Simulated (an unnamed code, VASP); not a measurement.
# One calculation of BaF2, two programs

File INCAR:

```
SYSTEM = BaF2
PREC     = Accurate       ! precision mode
ENCUT    = 600            ! plane-wave cutoff, eV
EDIFF    = 1E-7           ! SCF threshold, eV
ISMEAR   = -1             ! smearing method
SIGMA    = 0.05           ! smearing width, eV
LREAL    = .FALSE.        ! projectors in reciprocal space
LASPH    = .TRUE.         ! aspherical terms in the spheres
NELM     = 120            ! most SCF steps
ALGO     = Normal         ! electronic algorithm
ISIF     = 3              ! what is computed and relaxed
LWAVE    = .FALSE.        ! write WAVECAR
LCHARG   = .FALSE.        ! write CHGCAR
GGA      = PE             ! functional
IBRION   = 2              ! ionic algorithm
NSW      = 100            ! ionic steps
EDIFFG   = -0.005         ! ionic threshold
GGA_COMPAT= .FALSE.      
NELMIN   = 4
```

Contents of KPOINTS:

```
regular mesh
0
G
  11 11 11
  0 0 0
```

POSCAR

```
BaF2
1.0
    0.0000000000      2.9746597290      2.9746597290
    2.9746597290      0.0000000000      2.9746597290
    2.9746597290      2.9746597290      0.0000000000
Ba F
1 2
Direct
    0.0000000000      0.0000000000      0.0000000000
    0.2500000000      0.2500000000      0.2500000000
    0.7500000000      0.7500000000      0.7500000000
```

Input for the unnamed code:

```yaml
crystal:
  lattice:
    - [0.0, 2.974659729, 2.974659729]
    - [2.974659729, 0.0, 2.974659729]
    - [2.974659729, 2.974659729, 0.0]
  atoms:
    - { symbol: Ba, position: [0.0, 0.0, 0.0] }
    - { symbol: F, position: [0.25, 0.25, 0.25] }
    - { symbol: F, position: [0.75, 0.75, 0.75] }
kpoints:
  mp_grid: { grid: [11, 11, 11] }
scf:
  occupations: { method: fermi_dirac, width: 0.05 }
hamiltonian:
  xc: pbe
  pseudopotentials: { kind: paw }
output:
  forces: true
  stress: true
relax:
  f_tol: 0.005
  max_steps: 80
  cell: {}
```

Alike in both runs: task relaxation of cell and atoms; functional PBE; k mesh 11 × 11 × 11; occupations fermi-dirac, width 0.05 eV; no spin polarisation.

|  | VASP | unnamed code |
| --- | --- | --- |
| version | VASP 6.6.1 | unnamed code |
| potentials or method | VASP PAW PBE potentials, release 64 (Ba_sv, F) | PAW with the unnamed code's default frozen-core files, scalar-relativistic |
| plane-wave cutoff (eV) | 600 | 420 |
| valence electrons in the cell | 24 | 24 |

The unnamed code gave:

```
relaxed volume (Å³/atom)                                     : 20.29
relaxed cell length with the largest relative difference (Å) : 4.416
```

Problem. Estimate VASP's values.

Solution. Relaxed volume (Å³/atom): 20.68; relaxed cell length with the largest relative difference (Å): 4.444.

Spin-orbit coupling is off throughout. Noted on VASP's run: the volume moved by over 15 %.
